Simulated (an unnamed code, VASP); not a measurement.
## MoSeS: VASP beside the unnamed code

```
Se Mo S
1.0
     3.14973    0.00000    0.00000
    -1.57487    2.72775    0.00000
     0.00000    0.00000   24.54000
Se Mo S
1 1 1
Direct
  0.00000 0.00000 0.55691
  0.33333 0.66667 0.62655
  0.00000 0.00000 0.68934
```

Alike in both runs: task single point; functional PBEsol; dispersion D3(BJ); k mesh 12 × 12 × 1; occupations gaussian, width 0.04 eV; no spin polarisation.

|  | VASP | unnamed code |
| --- | --- | --- |
| version | VASP 6.6.1 | unnamed code |
| potentials or method | VASP PAW PBE potentials, release 64 (Se, Mo_sv, S), cutoff 400 eV | scalar-relativistic, plane waves, PAW |
| valence electrons in the cell | 26 | 36 |

The unnamed code gave:

```
gap on the k mesh at the Fermi level (eV) : 1.69
least direct gap on the mesh (eV)         : 1.89
rms of the force components (eV/Å)        : 0.038
```

Task: What did VASP give for the same quantities?

Result: gap on the k mesh at the Fermi level (eV): 1.69; least direct gap on the mesh (eV): 1.90; rms of the force components (eV/Å): 0.062.

VASP's potentials were made for PBE, not for PBEsol, and the unnamed code warns of the same on its side. Atom by atom the forces differ by 0.024 eV/Å (rms over components). VASP's potentials hold 26 valence electrons a cell and the unnamed code's 36, so a difference there can come from the potentials and not from the codes.

Run times:

|  | VASP | unnamed code |
| --- | --- | --- |
| wall time | not given | 7.4 s |
| run on | 1 core | 2 threads |
| processor | Intel Xeon 8259CL | Intel Xeon Platinum 8375C (Ice Lake) |
| launch command | `mpirun -np 1 vasp_std > vasp.out` | `dft run input.yaml --threads 2 --pin off --max-ram 5120MiB --backend cpu --events-out ev --progress --plain --runs-dir out` |

Each run was timed once on a shared host, so it is rough. A run may also have computed things that aren't shown. The unnamed code was a development build.
